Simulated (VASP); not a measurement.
# MgO (Fm-3m) in VASP: G0W0 quasiparticle levels with PBE

Aim: the G0W0 quasiparticle levels of MgO with PBE.

Everything below comes from runs of VASP 6.6.1. Logs are shortened: lines on timing, memory, paths and dates and some standing lists are left out, and cuts for length are marked.

## (1) The cell of the first run

The structure is cubic, space group Fm-3m (No. 225). Conventional cell: a = 4.204 Å, b = 4.204 Å, c = 4.204 Å, α = 90.00°, β = 90.00°, γ = 90.00°. Within 2.8 Å of Mg (site symmetry m-3m) lie 6 O at 2.10 Å. Within 2.8 Å of O (site symmetry m-3m) lie 6 Mg at 2.10 Å.

## (2) G0W0 quasiparticle levels, PBE

POSCAR reads:

```
MgO
1.0
    0.0000000000      2.1021674155      2.1021674155
    2.1021674155      0.0000000000      2.1021674155
    2.1021674155      2.1021674155      0.0000000000
Mg O
1 1
Direct
    0.0000000000      0.0000000000      0.0000000000
    0.5000000000      0.5000000000      0.5000000000
```

INCAR.step1 reads:

```
PREC = Accurate
ENCUT = 500
EDIFF = 1E-8
ISMEAR = 0
SIGMA = 0.01
LREAL = False
LASPH = True
NELM = 80
ALGO = Normal
LWAVE = True
LCHARG = False
GGA = PE
```

INCAR.step2 reads:

```
PREC = Accurate
ENCUT = 500
EDIFF = 1E-8
ISMEAR = 0
SIGMA = 0.01
LREAL = False
LASPH = True
NELM = 1
ALGO = Exact
LWAVE = True
LCHARG = False
GGA = PE
NBANDS = 81
LOPTICS = True
ISTART = 1
```

INCAR.step3 reads:

```
PREC = Accurate
ENCUT = 500
EDIFF = 1E-8
ISMEAR = 0
SIGMA = 0.01
LREAL = False
LASPH = True
ALGO = EVGW0
LWAVE = False
LCHARG = False
GGA = PE
NELMGW = 1
NBANDS = 81
ENCUTGW = 150.0
NOMEGA = 96
PRECFOCK = Fast
ISTART = 1
NBANDSGW = 12
OMEGAMAX = 20
```

KPOINTS reads:

```
regular mesh
0
Gamma
  8 8 8
```

Potentials or basis: VASP PAW PBE potentials, release 64 (Mg_GW, O_GW).

Launch:

```bash
cat potpaw_PBE.64/Mg_GW/POTCAR potpaw_PBE.64/O_GW/POTCAR > POTCAR
cp INCAR.step1 INCAR
mpirun -np 1 vasp_std > vasp.out
cp INCAR.step2 INCAR
mpirun -np 1 vasp_std > vasp.out
cp INCAR.step3 INCAR
mpirun -np 1 vasp_std > vasp.out
```

OUTCAR:

```text
PREC = Accurate
   ENCUT = 500
   EDIFF = 1E-8
   ISMEAR = 0
   LREAL = False
   LASPH = True
   GGA = PE
   NELMGW = 1
   ENCUTGW = 150.0
   PRECFOCK = Fast
   ISTART = 1

 ion  position               nearest neighbor table
   1  0.000  0.000  0.000-   2 2.10   2 2.10   2 2.10   2 2.10   2 2.10   2 2.10
   2  0.500  0.500  0.500-   1 2.10   1 2.10   1 2.10   1 2.10   1 2.10   1 2.10

  LATTYP: Found a face centered cubic cell.
 ALAT       =     4.2043348310

  Lattice vectors:

 A1 = (   0.0000000000,   2.1021674155,   2.1021674155)
 A2 = (   2.1021674155,   0.0000000000,   2.1021674155)
 A3 = (   2.1021674155,   2.1021674155,   0.0000000000)

Analysis of symmetry for initial positions (statically):
=====================================================================
 Subroutine PRICEL returns:
 Original cell was already a primitive cell.

 Routine SETGRP: Setting up the symmetry group for a
 face centered cubic supercell.

 Subroutine GETGRP returns: Found 48 space group operations
 (whereof 48 operations were pure point group operations)
 out of a pool of 48 trial point group operations.

The static configuration has the point symmetry O_h .

Analysis of symmetry for dynamics (positions and initial velocities):
=====================================================================
 Subroutine PRICEL returns:
 Original cell was already a primitive cell.

 Routine SETGRP: Setting up the symmetry group for a
 face centered cubic supercell.

 Subroutine GETGRP returns: Found 48 space group operations
 (whereof 48 operations were pure point group operations)
 out of a pool of 48 trial point group operations.

The dynamic configuration has the point symmetry O_h .

 Subroutine INISYM returns: Found 48 space group operations
 (whereof 48 operations are pure point group operations),
 and found     1 'primitive' translations

----------------------------------------------------------------------------------------

                                     Primitive cell

  volume of cell :      18.5794

  direct lattice vectors                    reciprocal lattice vectors
     0.000000000  2.102167415  2.102167415    -0.237849753  0.237849753  0.237849753
     2.102167415  0.000000000  2.102167415     0.237849753 -0.237849753  0.237849753
     2.102167415  2.102167415  0.000000000     0.237849753  0.237849753 -0.237849753

  length of vectors
     2.972913669  2.972913669  2.972913669     0.411967856  0.411967856  0.411967856

  position of ions in fractional coordinates (direct lattice)
     0.000000000  0.000000000  0.000000000
     0.500000000  0.500000000  0.500000000

  ion indices of the primitive-cell ions
   primitive index   ion index
                 1           1
                 2           2

----------------------------------------------------------------------------------------

 KPOINTS: regular mesh

Automatic generation of k-mesh.
 Grid dimensions read from file:
 generate k-points for:    8    8    8

 Generating k-lattice:

  Cartesian coordinates                     Fractional coordinates (reciprocal lattice)
    -0.029731219  0.029731219  0.029731219     0.125000000  0.000000000  0.000000000
     0.029731219 -0.029731219  0.029731219     0.000000000  0.125000000  0.000000000
     0.029731219  0.029731219 -0.029731219     0.000000000  0.000000000  0.125000000

  Length of vectors
     0.051495982  0.051495982  0.051495982

  Shift w.r.t. Gamma in fractional coordinates (k-lattice)
     0.000000000  0.000000000  0.000000000

 Subroutine IBZKPT returns following result:
 ===========================================

 Found     29 irreducible k-points:

 Following reciprocal coordinates:
            Coordinates               Weight
  0.000000  0.000000  0.000000      1.000000
  0.125000  0.000000  0.000000      8.000000
  0.250000  0.000000  0.000000      8.000000
  0.375000  0.000000  0.000000      8.000000
  0.500000  0.000000  0.000000      4.000000
  0.125000  0.125000  0.000000      6.000000
[... 16 lines left out ...]
  0.500000  0.250000  0.125000     48.000000
 -0.375000  0.250000  0.125000     24.000000
 [... further k-points ...]
   k-points           NKPTS =     29   k-points in BZ     NKDIM =    512   number of bands    NBANDS=     81
   number of dos      NEDOS =    301   number of ions     NIONS =      2
   total plane-waves  NPLWV =  13824
   dimension x,y,z NGX =    24 NGY =   24 NGZ =   24
   dimension x,y,z NGXF=    48 NGYF=   48 NGZF=   48
   ions per type =               1   1
   NGX,Y,Z   is equivalent  to a cutoff of  13.42, 13.42, 13.42 a.u.
   NGXF,Y,Z  is equivalent  to a cutoff of  26.84, 26.84, 26.84 a.u.
 SYSTEM =  unknown system
   PREC   = accura    normal or accurate (medium, high low for compatibility)
   ISTART =      1    job   : 0-new  1-cont  2-samecut
   ICHARG =      0    charge: 1-file 2-atom 10-const
   ISPIN  =      1    spin polarized calculation?
   LNONCOLLINEAR =      F non collinear calculations
   LSORBIT =      F    spin-orbit coupling
   LASPH  =      T    aspherical Exc in radial PAW
   ENCUT  =  500.0 eV  36.75 Ry    6.06 a.u.   5.42  5.42  5.42*2*pi/ulx,y,z
   NELM   =     60;   NELMIN=  2; NELMDL=  0     # of ELM steps
   EDIFF  = 0.1E-07   stopping-criterion for ELM
   LREAL  =      F    real-space projection
   EDIFFG = 0.1E-06   stopping-criterion for IOM
   NSW    =      0    number of steps for IOM
   IBRION =     -1    ionic relax: 0-MD 1-quasi-New 2-CG
   NFREE  =      0    steps in history (QN), initial steepest desc. (CG)
   ISIF   =      0    stress and relaxation
   ISYM   =      3    0-nonsym 1-usesym 2-fastsym
   POTIM  = 0.5000    time-step for ionic-motion
   TEBEG  =    0.0;   TEEND  =   0.0 temperature during run
   PSTRESS=    0.0 pullay stress
   NELECT =       8.0000    total number of electrons
   NUPDOWN=      -1.0000    fix difference up-down
   EMIN   =  10.00;   EMAX   =-10.00  energy-range for DOS
   EFERMI =   0.00;   METHOD = LEGACY
   ISMEAR =     0;   SIGMA  =   0.01  broadening in eV -4-tet -1-fermi 0-gaus
   EFERMI_NEDOS =   21; number of points for ismear=-14 and -15
   IALGO  =     38    algorithm
   IMIX   =      4    mixing-type and parameters
     AMIX     =   0.40;   BMIX     =  1.00
     AMIX_MAG =   1.60;   BMIX_MAG =  1.00
  volume/ion in A,a.u.               =       9.29        62.69
  Fermi-wavevector in a.u.,A,eV,Ry     =   1.236216  2.336109 20.792816  1.528229
  Thomas-Fermi vector in A             =   2.370833
   LORBIT       =      0    0 simple, 1 ext, 2 COOP (PROOUT), +10 PAW based schemes
   GGA     = PE    functional components
   LHFCALC =     T    Hartree Fock is set to
   PRECFOCK=fast      Normal, Fast or Accurate (Low or Medium for compatibility)
   ENCUT4O =  -1.0   cutoff for four orbital integrals eV
   NKREDX  =     1    reduce k-point grid by
   NKREDY  =     1    reduce k-point grid by
   NKREDZ  =     1    reduce k-point grid by
   AEXX    =    1.0000 exact exchange contribution
   HFSCREEN=    0.0000 screening length (either q_TF or 0.3 A-1)
   HFSCREENC=   0.0000 screening length for correlation (either q_TF or 0.3 A-1)
   ENCUTFOCK=  -1.0 apply spherical cutoff to Coloumb kernel
   IVDW    =     0    specifies the selected vdW correction
   LEPSILON=     F    determine dielectric tensor
   LRPA    =     F    only Hartree local field effects (RPA)
   LRPAFORCE           =     F    calculate RPA forces
   ENCUTGW             = 150.0    cutoff for response function in eV
   ENCUTGWSOFT         = 120.0    soft cutoff for Coulomb kernel in GW response function in eV
   ENCUTLF             =  -1.0    cutoff for local field effects
   NELMGW              =     1    number of iterations in solving QP/BSE equation
   NELMHF              =     1    number of iterations in the inner HF iteration
   NKREDLFX            =     1    NKREDLFY  =   1   NKREDLFZ  =   1
 non-spin polarized calculation
 Gauss-broadening in eV      SIGMA  =   0.01
  energy-cutoff  :      500.00
  volume of cell :       18.58
 maximum number of plane-waves:       489
 NGX is ok and might be reduce to    24
  NGX = 14; NGY = 14; NGZ = 14
   NGX = 11   NGY = 11   NGZ = 11
 maximum number of plane-waves:        84
 NGX is ok and might be reduce to    14

 QP shifts <psi_nk| G(iteration)W_0 |psi_nk>: iteration 1
 for sc-GW calculations column KS-energies equals QP-energies in previous step
 and V_xc(KS)=  KS-energies - (<T + V_ion + V_H > + <T+V_H+V_ion>^1  + <V_x>^1)

 k-point   1 :       0.0000    0.0000    0.0000
  band No.  KS-energies  QP-energies   sigma(KS)   V_xc(KS)     V^pw_x(r,r')   Z            occupation Imag(sigma)

      1     -14.0735     -16.1263     -21.1722     -18.1205     -29.9078       0.6727       2.0000       1.0279
      2       3.2233       1.9217     -21.3921     -19.7386     -25.2264       0.7872       2.0000       0.0425
      3       3.2233       1.9217     -21.3921     -19.7386     -25.2264       0.7872       2.0000       0.0425
      4       3.2233       1.9217     -21.3921     -19.7386     -25.2264       0.7872       2.0000       0.0425
      5       8.0033       9.2378     -10.7486     -12.2125      -7.4977       0.8433       0.0000      -0.0388
      6      19.0620      20.3089      -7.5649      -9.0659      -3.0977       0.8307       0.0000      -0.0728
      7      19.0620      20.3089      -7.5649      -9.0659      -3.0977       0.8307       0.0000      -0.0728
      8      19.0620      20.3089      -7.5649      -9.0659      -3.0977       0.8307       0.0000      -0.0728
      9      22.9937      23.3970      -7.4076      -7.9373      -1.6847       0.7613       0.0000      -0.3843
     10      24.7750      26.3076      -8.0150      -9.8788      -3.2649       0.8223       0.0000      -0.1374
     11      24.7750      26.3076      -8.0150      -9.8788      -3.2649       0.8223       0.0000      -0.1374
     12      27.3733      28.8336      -7.6410      -9.4963      -1.8751       0.7871       0.0000      -0.4215

 k-point   2 :       0.1250    0.0000    0.0000
  band No.  KS-energies  QP-energies   sigma(KS)   V_xc(KS)     V^pw_x(r,r')   Z            occupation Imag(sigma)
[... 353 lines left out ...]
      1     -12.6251     -14.7726     -22.6632     -19.6572     -31.2181       0.7144       2.0000       0.9630
      2      -0.7988      -2.6379     -17.6595     -15.2539     -21.7767       0.7645       2.0000       0.0703
      3       1.2771      -0.3464     -19.3272     -17.2407     -23.2508       0.7781       2.0000       0.0515
      4       2.2294       0.7490     -20.4820     -18.5870     -24.4267       0.7812       2.0000       0.0463
      5      12.9360      14.3107     -10.0991     -11.7563      -6.1574       0.8295       0.0000      -0.0521
      6      15.4777      17.3065     -12.2687     -14.5571      -7.9138       0.7992       0.0000      -0.0703
      7      16.7592      18.2694      -8.1263      -9.9395      -3.8230       0.8329       0.0000      -0.0593
      8      20.1410      21.6830      -8.5859     -10.4990      -3.7674       0.8060       0.0000      -0.1048
      9      23.8020      25.0289      -8.1391      -9.6653      -2.8572       0.8039       0.0000      -0.3052
     10      25.3442      26.6531      -8.5383     -10.1936      -2.9070       0.7907       0.0000      -0.3839
     11      29.4098      30.6892      -7.2419      -8.7828      -1.6338       0.8302       0.0000      -0.6601
     12      32.0542      33.9538      -9.0666     -11.2985      -3.4432       0.8511       0.0000      -0.7698

 [... further k-points ...]
```

Wall time 10 min (1 thread of Intel Xeon Platinum 8488C (Sapphire Rapids), shared host); peak memory 0.74 GiB.

What came out:

| Property | Result |
| --- | --- |
| Quasiparticle gap | 7.32 eV |
| Least direct quasiparticle gap | 7.32 eV |
| Band gap of the starting levels on the mesh | 4.78 eV |
| Least direct gap of the starting levels on the mesh | 4.78 eV |

Caveat: bands, screening cutoff and mesh are small and nothing is extrapolated, so the quasiparticle values aren't converged.
